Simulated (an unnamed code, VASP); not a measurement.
## One calculation of InP, two programs

```xyz
2
Lattice="0.0056 2.9538 2.9538 2.9538 0.0056 2.9538 2.9594 2.9594 0.0000" Properties=species:S:1:pos:R:3 pbc="T T T"
In    0.0000    0.0000    0.0020
P     1.4797    1.4797    1.4749
```

Change from the starting cell: shear_xy strain +0.4%.

Alike in both runs: task single point; functional r2SCAN; k mesh 8 × 8 × 8; no spin polarisation.

|  | VASP | unnamed code |
| --- | --- | --- |
| version | VASP 6.6.1 | unnamed code |
| potentials or method | VASP PAW PBE potentials, release 64 (In_d, P) | plane waves, PAW |
| plane-wave cutoff (eV) | 520 | 500 |
| occupations | gaussian, width 0.01 eV | fixed |
| valence electrons in the cell | 18 | 18 |

The unnamed code gave:

* gap on the k mesh at the Fermi level (eV): 1.01
* pressure (GPa): 0.0
* traceless stress, the component that is largest in VASP (GPa): -0.17

Task: What did VASP give for the same quantities?

Result: gap on the k mesh at the Fermi level (eV): 1.02; pressure (GPa): -0.1; traceless stress, the component that is largest in VASP (GPa): -0.17.

VASP's potentials were made for PBE, not for r2SCAN.
